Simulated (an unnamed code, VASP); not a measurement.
## Two plane-wave programs on As

Contents of POSCAR:

```
As
1.0
    4.8073442379      0.0000000000      0.0000000000
    0.0000000000      3.6338990649      0.0000000000
    0.0000000000      0.0000000000     28.2703730404
As
4
Direct
    0.0760355964      0.0000000000      0.3777315128
    0.4239644036      0.5000000000      0.3777315128
    0.5760355964      0.5000000000      0.2943501740
    0.9239644036      0.0000000000      0.2943501740
```

File INCAR.step1:

```
SYSTEM = As
PREC     = Accurate       ! precision mode
ENCUT    = 520            ! plane-wave cutoff, eV
ISMEAR   = 0              ! smearing method
SIGMA    = 0.01           ! smearing width, eV
LREAL    = .FALSE.        ! projectors in reciprocal space
LASPH    = .TRUE.         ! aspherical terms in the spheres
NELM     = 60             ! most SCF steps
LDIPOL   = .TRUE.       
IDIPOL   = 3            
DIPOL    = 0.5 0.5 0.336
NBANDS   = 18             ! bands
GGA      = PE             ! functional
ALGO     = Normal         ! electronic algorithm
EDIFF    = 1E-4           ! SCF threshold, eV
LWAVE    = .TRUE.         ! write WAVECAR
LCHARG   = .FALSE.        ! write CHGCAR
```

Contents of INCAR.step2:

```
SYSTEM = As
PREC     = Accurate       ! precision mode
ENCUT    = 520            ! plane-wave cutoff, eV
EDIFF    = 1E-6           ! SCF threshold, eV
ISMEAR   = 0              ! smearing method
SIGMA    = 0.01           ! smearing width, eV
LREAL    = .FALSE.        ! projectors in reciprocal space
LASPH    = .TRUE.         ! aspherical terms in the spheres
NELM     = 60             ! most SCF steps
ALGO     = Normal         ! electronic algorithm
ISIF     = 2              ! what is computed and relaxed
LWAVE    = .FALSE.        ! write WAVECAR
LCHARG   = .FALSE.        ! write CHGCAR
LDIPOL   = .TRUE.       
IDIPOL   = 3            
DIPOL    = 0.5 0.5 0.336
METAGGA  = R2SCAN         ! meta-GGA
LMIXTAU  = .TRUE.       
NBANDS   = 18             ! bands
ISTART   = 1
```

Contents of KPOINTS:

```
Automatic mesh
0
G
  6 8 1
  0 0 0
```

Input for the unnamed code:

```yaml
crystal:
  lattice:
    - [4.8073442379, 0.0, 0.0]
    - [0.0, 3.6338990649, 0.0]
    - [0.0, 0.0, 28.2703730404]
  atoms:
    - { symbol: As, position: [0.0760355964, 0.0, 0.3777315128] }
    - { symbol: As, position: [0.4239644036, 0.5, 0.3777315128] }
    - { symbol: As, position: [0.5760355964, 0.5, 0.294350174] }
    - { symbol: As, position: [0.9239644036, 0.0, 0.294350174] }
  periodic: [true, true, false]
kpoints:
  mp_grid: { grid: [6, 8, 1] }
  band_path:
    path: [[0.0, 0.0, 0.0], [0.5, 0.0, 0.0], [0.5, 0.5, 0.0], [0.0, 0.5, 0.0]]
    npoints: 1
hamiltonian:
  xc: r2scan
scf:
  occupations: { method: fixed }
  n_extra_bands: 5
output:
  forces: true
  stress: true
  eigenvalues: true
  write_density: true
  write_potential: true
  elf: true
  volumetric_format: npy
```

Alike in both runs: task single point; functional r2SCAN; k mesh 6 × 8 × 1; no spin polarisation.

|  | VASP | unnamed code |
| --- | --- | --- |
| version | VASP 6.6.1 | unnamed code |
| potentials or method | VASP PAW PBE potentials, release 64 (As) | plane waves, PAW |
| plane-wave cutoff (eV) | 520 | 500 |
| occupations | gaussian, width 0.01 eV | fixed |
| valence electrons in the cell | 20 | 60 |

The unnamed code gave:

| Item | Value |
| --- | --- |
| gap on the k mesh at the Fermi level (eV) | 1.14 |
| rms of the force components (eV/Å) | 0.001 |

Problem. What did VASP give for the same quantities?

Solution. gap on the k mesh at the Fermi level (eV): 1.13; rms of the force components (eV/Å): 0.021.

VASP's potentials were made for PBE, not for r2SCAN. Atom by atom the forces differ by 0.021 eV/Å (rms over components). VASP's potentials hold 20 valence electrons a cell and the unnamed code's 60, so a difference there can come from the potentials and not from the codes. The unnamed code's warnings: xc potential rough in thin density.

How long it took:

- unnamed code: 5.6 s of wall time on 4 threads of an AMD EPYC 9R45 (Zen 5), started by `dft run input.yaml --threads 4 --pin off --max-ram 5529MiB --backend cpu --events-out ev --progress --plain --runs-dir out`.

Each run was timed once on a shared host, so it is rough. A time includes anything else that the run computed. The unnamed code was a development build.
